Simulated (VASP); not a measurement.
Set up this calculation in VASP 6.6.1, as the native input.

```
Task                   : relaxation of the atoms
Functional             : PBEsol
Potentials or basis    : VASP PAW PBE potentials, release 64 (Sr_sv, Zr_sv, O)
Cutoff                 : 520 eV
k mesh                 : 1 × 1 × 1, shifted
Occupations            : fermi-dirac, width 0.05 eV
Spin                   : no spin polarisation
Dipole correction      : no
Further INCAR settings : LREAL = Auto; ALGO = Normal; EDIFF = 1e-07; ISYM = -1; IBRION = 2; EDIFFG = -0.03; NSW = 100
```

The structure of Sr7Zr8O23 (a cell with a defect) lies in POSCAR:

```
Sr7Zr8O23
1.0
    8.2600000000      0.0000000000      0.0000000000
    0.0000000000      8.2600000000      0.0000000000
    0.0000000000      0.0000000000      8.2600000000
Sr Zr O
7 8 23
Direct
    0.0011320000      0.9993570000      0.0002600000
    0.0010520000      0.9981340000      0.5002310000
    0.9980940000      0.5006800000      0.9993360000
    0.0002680000      0.5003420000      0.5015890000
    0.5029070000      0.0013510000      0.0012470000
    0.4978520000      0.9980560000      0.4985130000
    0.4971500000      0.4959550000      0.9993810000
    0.2527130000      0.2498670000      0.2512180000
    0.2534400000      0.2504320000      0.7525690000
    0.2529640000      0.7475410000      0.2506320000
    0.2535300000      0.7521700000      0.7514910000
    0.7461120000      0.2491530000      0.2468360000
    0.7491200000      0.2506480000      0.7471980000
    0.7499780000      0.7471400000      0.2496950000
    0.7468350000      0.7515190000      0.7447100000
    0.2455380000      0.2497620000      0.5057480000
    0.2520230000      0.7506600000      0.0019860000
    0.2544720000      0.7517970000      0.5047130000
    0.7521270000      0.2484900000      0.0035120000
    0.7485850000      0.2509790000      0.4994980000
    0.7472180000      0.7505440000      0.9979040000
    0.7492560000      0.7516610000      0.4989560000
    0.0001820000      0.2474450000      0.2493920000
    0.9982490000      0.2485680000      0.7508400000
    0.9957820000      0.7484650000      0.2524390000
    0.0010640000      0.7462570000      0.7456390000
    0.4977750000      0.2485010000      0.2472020000
    0.5004530000      0.2468560000      0.7487310000
    0.5013290000      0.7496070000      0.2522910000
    0.4999200000      0.7548630000      0.7545790000
    0.2465500000      0.9986230000      0.2500920000
    0.2502780000      0.9983620000      0.7479690000
    0.2538390000      0.4992720000      0.2474290000
    0.2518640000      0.5025120000      0.7495110000
    0.7501540000      0.9957700000      0.2491520000
    0.7476330000      0.0016170000      0.7493230000
    0.7518120000      0.5007990000      0.2508530000
    0.7502020000      0.4998730000      0.7509050000
```

One way to write it, as run:

INCAR

```
SYSTEM = Sr7Zr8O23
ALGO = Normal
EDIFF = 1E-7
EDIFFG = -0.03
ENCUT = 520
GGA = PS
GGA_COMPAT = .False.
IBRION = 2
ISIF = 2
ISMEAR = -1
ISYM = -1
LASPH = .True.
LCHARG = .False.
LREAL = Auto
LWAVE = .False.
NELM = 120
NELMIN = 4
NSW = 100
PREC = Accurate
SIGMA = 0.05
```

KPOINTS

```
explicit points
1
Reciprocal
  0.25000000   0.25000000   0.25000000 1
```

Potentials or basis: VASP PAW PBE potentials, release 64 (Sr_sv, Zr_sv, O).

Launch:

```bash
$ cat potpaw_PBE.64/Sr_sv/POTCAR potpaw_PBE.64/Zr_sv/POTCAR potpaw_PBE.64/O/POTCAR > POTCAR
$ mpirun -np 1 vasp_std > vasp.out
```

It gave:

- Energy gained by relaxing: 134.1 meV/atom
- Ionic steps: 75
- Pressure after relaxing: -3.4 GPa
- Largest force after relaxing: 0.025 eV/Å
- Band gap on the k mesh: 3.44 eV

Caveat: the PAW data sets were made with another functional, which shifts forces and pressure a little.

It took 3.3 h on 1 thread of Intel(R) Xeon(R) Platinum 8259CL CPU @ 2.50GHz (Skylake/Cascade Lake), on a shared host, peak memory 0.7 GiB.
